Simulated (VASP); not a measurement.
## WS2: single point with LDA

WS2:

```xyz
6
Lattice="3.0700 0.0000 0.0000 -1.5350 2.6587 0.0000 0.0000 0.0000 11.9321" Properties=species:S:1:pos:R:3 pbc="T T T"
W     0.0000    1.7725    2.9830
W     1.5350    0.8862    8.9491
S     0.0000    1.7725    7.4968
S     1.5350    0.8862    1.5307
S     0.0000    1.7725   10.4013
S     1.5350    0.8862    4.4353
```

This cell differs from its parent crystal: atoms shifted along a free coordinate.

* Program: VASP 6.6.1
* Task: single point
* Functional: LDA
* Potentials or basis: VASP PAW LDA potentials, release 64 (W_sv, S)
* Cutoff: 520 eV
* k mesh: 12 × 12 × 4
* Occupations: gaussian, width 0.05 eV
* Spin: no spin polarisation
* Dipole correction: no
* Further INCAR settings: ALGO = Normal; EDIFF = 1e-06; NBANDS = 35

```json
{"Pressure": "24.0 GPa", "Largest force": "3.335 eV/Å", "Band gap on the k mesh": "0.63 eV (least direct gap 1.77 eV)"}
```

Forces in eV/Å, atoms in the order of the input:
```
W    0.000  0.000  0.000
W    0.000  0.000  0.000
S    0.000  0.000 -3.335
S    0.000  0.000 -3.335
S    0.000  0.000  3.335
S    0.000  0.000  3.335
```

Stress tensor (GPa, compression positive):
```
20.16  0.00  0.00
 0.00 20.16  0.00
 0.00  0.00 31.64
```

Levels at points of the mesh, in eV from the valence-band top:
```csv
k point,band 23,band 24,band 25,band 26,band 27,band 28,band 29,band 30
"(0.00, 0.00, 0.00)",-3.12,-1.74,-1.56,0.00,2.10,2.10,2.11,2.11
"(0.50, 0.00, 0.00)",-2.56,-2.39,-2.21,-2.01,2.02,2.08,2.55,2.78
"(0.00, 0.00, 0.50)",-3.15,-3.15,-0.41,-0.41,2.10,2.10,2.10,2.10
"(0.50, 0.00, 0.50)",-2.47,-2.47,-2.10,-2.10,2.05,2.05,2.69,2.69
```

Wall time 3.2 min on 1 thread of Intel(R) Xeon(R) Platinum 8375C CPU @ 2.90GHz (Ice Lake), on a shared host, peak memory 0.28 GiB.

Caveat: the cell differs from its parent crystal (atoms shifted along a free coordinate); the stress differs along the axes, from 20 to 32 GPa; spin-orbit coupling is left out, which moves the levels of the heavy elements; forces of over 1 eV/Å act on the atoms, so gaps and moduli don't describe the material at rest. A k mesh can miss the band edges.
